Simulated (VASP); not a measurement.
# AlGaAs2 (Cm) in VASP: single point with PBEsol

Aim: the single point of AlGaAs2 with PBEsol.

Program: VASP 6.6.1. These are calculated values, not measurements. Logs are shortened: lines on timing, memory, paths and dates and some standing lists are left out, and cuts for length are marked.

**1. The cell of the first run**

The structure is monoclinic, space group Cm (No. 8). Conventional cell: a = 13.293 Å, b = 4.009 Å, c = 6.940 Å, α = 90.00°, β = 100.05°, γ = 90.00°. Al (site symmetry m) has 4 As at 2.45 to 2.46 Å within 3.2 Å. Al (site symmetry m) has 4 As at 2.45 to 2.46 Å within 3.2 Å. Ga (site symmetry m) has 4 As at 2.45 Å within 3.2 Å. Within 3.2 Å of Ga (site symmetry m) lie 4 As at 2.45 Å. Within 3.2 Å of As (site symmetry m) lie 1 Ga at 2.45 Å and 3 Al at 2.45 to 2.46 Å. Within 3.2 Å of As (site symmetry m) lie 2 Al at 2.45 to 2.46 Å and 2 Ga at 2.45 Å. Within 3.2 Å of As (site symmetry m) lie 3 Ga at 2.45 Å and 1 Al at 2.46 Å. As (site symmetry m) has 2 Ga at 2.45 Å and 2 Al at 2.45 Å within 3.2 Å.

**2. Single point, PBEsol**

File INCAR:

```
PREC     = Accurate       # precision mode
ENCUT    = 500            # plane-wave cutoff, eV
EDIFF    = 1E-6           # SCF threshold, eV
ISMEAR   = 0              # smearing method
SIGMA    = 0.02           # smearing width, eV
LREAL    = F              # projectors in reciprocal space
LASPH    = T              # aspherical terms in the spheres
NELM     = 120            # most SCF steps
ALGO     = Normal         # electronic algorithm
ISIF     = 2              # what is computed and relaxed
LWAVE    = F              # write WAVECAR
LCHARG   = F              # write CHGCAR
GGA      = PS             # functional
NBANDS   = 36             # bands
GGA_COMPAT= F
```

File KPOINTS:

```
regular mesh
0
Gamma
  4 4 2
```

File POSCAR:

```
AlGaAs2
1.0
   -2.8346467712      2.8346467712      0.0000000000
   -2.8341626469     -5.6688094181      2.8326701050
    2.8344129098      2.8344129098      5.6656068746
Al Ga As
2 2 4
Direct
    0.0000479841      0.0000959681     -0.0003202312
    0.7501895875      0.5003791751      0.2497576265
    0.4999894834     -0.0000210331      0.5007827555
    0.2497996769      0.4995993537      0.7496017979
    0.1876719801      0.3753439603      0.0623612007
    0.9377551907      0.8755103814      0.3128180601
    0.6873002385      0.3746004771      0.5623515466
    0.4372458587      0.8744917175      0.8126472438
```

Potentials or basis: VASP PAW PBE potentials, release 64 (Al, Ga_d, As).

The run is started by

```bash
cat potpaw_PBE.64/Al/POTCAR potpaw_PBE.64/Ga_d/POTCAR potpaw_PBE.64/As/POTCAR > POTCAR
mpirun -np 1 vasp_std > vasp.out
```

OUTCAR:

```text
PREC = Accurate
   ENCUT = 500
   EDIFF = 1E-6
   ISMEAR = 0
   LREAL = F
   LASPH = T
   NELM = 120
   ISIF = 2
   GGA = PS

 ion  position               nearest neighbor table
   1  0.000  0.000  1.000-   8 2.45   8 2.45   5 2.46   6 2.46
   2  0.750  0.500  0.250-   5 2.45   5 2.45   6 2.45   7 2.46
   3  0.500  1.000  0.501-   8 2.45   7 2.45   6 2.45   6 2.45
   4  0.250  0.500  0.750-   8 2.45   5 2.45   7 2.45   7 2.45
   5  0.188  0.375  0.062-   4 2.45   2 2.45   2 2.45   1 2.46
   6  0.938  0.876  0.313-   2 2.45   3 2.45   3 2.45   1 2.46
   7  0.687  0.375  0.562-   3 2.45   4 2.45   4 2.45   2 2.46
   8  0.437  0.874  0.813-   3 2.45   4 2.45   1 2.45   1 2.45

  LATTYP: Found a base centered monoclinic cell.
 ALAT       =    13.2927479315
 B/A-ratio  =     0.3015776669
 C/A-ratio  =     0.5221070449
 COS(beta)  =    -0.1745629787

  Lattice vectors:

 A1 = (  -5.6688094181,  -2.8341626469,   2.8326701050)
 A2 = (  -2.8341626469,  -5.6688094181,   2.8326701050)
 A3 = (   2.8344129098,   2.8344129098,   5.6656068746)

Analysis of symmetry for initial positions (statically):
=====================================================================
 Subroutine PRICEL returns:
 Original cell was already a primitive cell.

 Routine SETGRP: Setting up the symmetry group for a
 base centered monoclinic supercell.

 Subroutine GETGRP returns: Found  2 space group operations
 (whereof  2 operations were pure point group operations)
 out of a pool of  4 trial point group operations.

The static configuration has the point symmetry C_1h.

Analysis of symmetry for dynamics (positions and initial velocities):
=====================================================================
 Subroutine PRICEL returns:
 Original cell was already a primitive cell.

 Routine SETGRP: Setting up the symmetry group for a
 base centered monoclinic supercell.

 Subroutine GETGRP returns: Found  2 space group operations
 (whereof  2 operations were pure point group operations)
 out of a pool of  4 trial point group operations.

The dynamic configuration has the point symmetry C_1h.

 Subroutine INISYM returns: Found  2 space group operations
 (whereof  2 operations are pure point group operations),
 and found     1 'primitive' translations

----------------------------------------------------------------------------------------

                                     Primitive cell

  volume of cell :     182.0762
[... 96 lines left out ...]
   ISIF   =      2    stress and relaxation
   ISYM   =      2    0-nonsym 1-usesym 2-fastsym
   POTIM  = 0.5000    time-step for ionic-motion
   TEBEG  =    0.0;   TEEND  =   0.0 temperature during run
   PSTRESS=    0.0 pullay stress
   NELECT =      52.0000    total number of electrons
   NUPDOWN=      -1.0000    fix difference up-down
   EMIN   =  10.00;   EMAX   =-10.00  energy-range for DOS
   EFERMI =   0.00;   METHOD = LEGACY
   ISMEAR =     0;   SIGMA  =   0.02  broadening in eV -4-tet -1-fermi 0-gaus
   EFERMI_NEDOS =   21; number of points for ismear=-14 and -15
   IALGO  =     38    algorithm
   IMIX   =      4    mixing-type and parameters
     AMIX     =   0.40;   BMIX     =  1.00
     AMIX_MAG =   1.60;   BMIX_MAG =  1.00
  volume/ion in A,a.u.               =      22.76       153.59
  Fermi-wavevector in a.u.,A,eV,Ry     =   1.078098  2.037310 15.813986  1.162295
  Thomas-Fermi vector in A             =   2.214027
   LORBIT       =      0    0 simple, 1 ext, 2 COOP (PROOUT), +10 PAW based schemes
   GGA     = PS    functional components
   LHFCALC =     F    Hartree Fock is set to
   AEXX    =    0.0000 exact exchange contribution
   IVDW    =     0    specifies the selected vdW correction
   LEPSILON=     F    determine dielectric tensor
   LRPA    =     F    only Hartree local field effects (RPA)
 non-spin polarized calculation
 Gauss-broadening in eV      SIGMA  =   0.02
  energy-cutoff  :      500.00
  volume of cell :      182.08
 maximum number of plane-waves:      4660
 NGX is ok and might be reduce to    30
   NGX = 15   NGY = 25   NGZ = 25

 number of electron      52.0000022 magnetization

 Free energy of the ion-electron system (eV)
  ---------------------------------------------------
  ext. energy  EPLUGINS =         0.00000000
  ---------------------------------------------------
  free energy    TOTEN  =       -38.13930334 eV

  energy without entropy =      -38.13930334  energy(sigma->0) =      -38.13930334

 E-fermi :   3.8871     XC(G=0):  -9.4570

 val. band max:        3.7596716745   @ k =   0.0000   0.0000   0.0000
 cond. band min:       4.8940717982   @ k =   0.0000   0.0000   0.0000
 fundamental gap:      1.1344001237
 Fermi energy:         3.8871311238

 k-point     1 :       0.0000    0.0000    0.0000
  band No.  band energies     occupation
      1     -10.8763      2.00000
      2     -10.8527      2.00000
      3     -10.8270      2.00000
      4     -10.8002      2.00000
      5     -10.7989      2.00000
      6     -10.7852      2.00000
[... 535 lines left out ...]
     35       8.6348      0.00000
     36       8.6363      0.00000

------------------------ aborting loop because EDIFF is reached ----------------------------------------

  FORCE on cell =-STRESS in cart. coord.  units (eV):
  Direction    XX          YY          ZZ          XY          YZ          ZX
  --------------------------------------------------------------------------------------
  -------------------------------------------------------------------------------------
  Total        0.3785875      0.3785875     -0.1424230     -0.4710718     -0.0471475     -0.0471475
  in kB        3.3313759      3.3313759     -1.2532498     -4.1451906     -0.4148738     -0.4148738
  external PRESSURE =       1.8031673 kB  Pullay stress =       0.0000000 kB

 VOLUME and BASIS-vectors are now :
 -----------------------------------------------------------------------------
  energy-cutoff  :      500.00
  volume of cell :      182.08
      direct lattice vectors                 reciprocal lattice vectors
    -2.834646771  2.834646771  0.000000000    -0.220491220  0.132286421  0.044127457
    -2.834162647 -5.668809418  2.832670105    -0.088204799 -0.088204799  0.088254913
     2.834412910  2.834412910  5.665606875     0.044100324  0.044100324  0.132378219

 POSITION                                       TOTAL-FORCE (eV/Angst)
 -----------------------------------------------------------------------------------
      2.83310      2.83310      5.66406         0.006481      0.006481      0.015187
     -2.83676     -0.00212      2.83244         0.002345      0.002345      0.020045
     -2.83197     -2.83197      5.66985        -0.000852     -0.000852      0.028753
      0.00064      0.00064      5.66215         0.001944      0.001944      0.023584
     -1.41901     -1.41901      1.41654        -0.012021     -0.012021     -0.013438
     -4.25289     -1.41824      4.25234        -0.000721     -0.000721     -0.022633
     -1.41600      1.41865      4.24718         0.006946      0.006946     -0.029390
     -1.41451     -1.41451      7.08129        -0.004122     -0.004122     -0.022109
 -----------------------------------------------------------------------------------
    total drift:                               -0.000069     -0.000056      0.000068

  FREE ENERGIE OF THE ION-ELECTRON SYSTEM (eV)
  ---------------------------------------------------
  free  energy   TOTEN  =       -38.1393033364 eV

  energy  without entropy=      -38.1393033364  energy(sigma->0) =      -38.13930334
```

OSZICAR:

```text
N       E                     dE             d eps       ncg     rms          rms(c)
DAV:   1     0.365243017040E+03    0.36524E+03   -0.21329E+04  1044   0.157E+03
DAV:   2     0.169803125995E+02   -0.34826E+03   -0.32878E+03  1104   0.411E+02
DAV:   3    -0.362796313330E+02   -0.53260E+02   -0.52087E+02  1168   0.129E+02
DAV:   4    -0.390155410600E+02   -0.27359E+01   -0.27167E+01  1260   0.300E+01
DAV:   5    -0.390943019820E+02   -0.78761E-01   -0.78561E-01  1352   0.485E+00    0.623E+00
DAV:   6    -0.382972227640E+02    0.79708E+00   -0.11380E+00  1460   0.120E+01    0.350E+00
DAV:   7    -0.381447059089E+02    0.15252E+00   -0.73277E-01  1228   0.353E+00    0.115E+00
DAV:   8    -0.381390474988E+02    0.56584E-02   -0.88757E-02  1320   0.309E+00    0.288E-01
DAV:   9    -0.381390530733E+02   -0.55745E-05   -0.86419E-03  1388   0.124E+00    0.806E-02
DAV:  10    -0.381392033463E+02   -0.15027E-03   -0.10561E-03  1176   0.288E-01    0.391E-02
DAV:  11    -0.381392986848E+02   -0.95338E-04   -0.18766E-04  1232   0.187E-01    0.138E-02
DAV:  12    -0.381393010105E+02   -0.23258E-05   -0.25271E-05  1404   0.115E-01    0.738E-03
DAV:  13    -0.381393030695E+02   -0.20589E-05   -0.14371E-05  1276   0.218E-02    0.218E-03
DAV:  14    -0.381393033364E+02   -0.26699E-06   -0.68957E-07   692   0.120E-02
   1 F= -.38139303E+02 E0= -.38139303E+02  d E =-.149951E-20
```

stdout:

```text
POSCAR found type information on POSCAR AlGaAs
 POSCAR found :  3 types and       8 ions
 scaLAPACK will be used
 -----------------------------------------------------------------------------
|                                                                             |
|                                                                             |
|     You enforced a specific xc type in the INCAR file but a different       |
|     I HOPE YOU KNOW WHAT YOU ARE DOING!                                     |
|                                                                             |
 -----------------------------------------------------------------------------

 LDA part: xc-table for (Slater+PW92), standard interpolation
 POSCAR, INCAR and KPOINTS ok, starting setup
 FFT: planning ... GRIDC
 FFT: planning ... GRID_SOFT
 FFT: planning ... GRID
 WAVECAR not read
 entering main loop
```

Wall time 3.1 min (1 thread of Intel Xeon 8481C, shared host); peak memory 0.31 GiB.

What came out:

| Quantity | Value |
| --- | --- |
| Free energy | -38.1393 eV |
| Pressure | 0.2 GPa |
| Largest force | 0.031 eV/Å |
| Band gap on the k mesh | 1.13 eV |

Forces on the atoms (eV/Å):
```
Al   0.006  0.006  0.015
Al   0.002  0.002  0.020
Ga  -0.001 -0.001  0.029
Ga   0.002  0.002  0.024
As  -0.012 -0.012 -0.013
As  -0.001 -0.001 -0.023
As   0.007  0.007 -0.029
As  -0.004 -0.004 -0.022
```

Stress tensor (GPa, compression positive):
```
 0.33 -0.41 -0.04
-0.41  0.33 -0.04
-0.04 -0.04 -0.13
```

Caveat: the k points lie up to 0.46 Å⁻¹ apart; the PAW data sets were made with another functional, which shifts forces and pressure a little. A k mesh can miss the band edges.
